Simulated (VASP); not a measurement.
Crystal: As.

```
As
1.0
     1.88080    1.08588    3.51406
    -1.88080    1.08588    3.51406
     0.00000   -2.17176    3.51406
As
2
Direct
  0.22600 0.22600 0.22600
  0.77400 0.77400 0.77400
```

Base run:

- Program: VASP 6.6.1
- Functional: r2SCAN
- Potentials or basis: VASP PAW PBE potentials, release 64 (As)
- Cutoff: 520 eV
- k mesh: 5 × 5 × 5
- Occupations: fermi-dirac, width 0.05 eV
- Spin: no spin polarisation

Its results: pressure 1.7 GPa; largest force 0.006 eV/Å.

Task: The run is repeated on the same cell with these changes: functional from r2SCAN to r2SCAN-based global hybrid with 10 % exact exchange. What comes out?

Result: Pressure 0.7 GPa; largest force 0.075 eV/Å.

Caveats: the PAW data sets were made with another functional, which shifts forces and pressure a little.

Cost: of two timed runs behind this (inputs of 2 atoms), the shorter needed 28 s of wall time and the longer 7.9 min, on one MPI rank of Intel Xeon 6975P-C (Granite Rapids). Among them: r2SCAN single point, 28 s. The hosts were shared, so the times are rough.
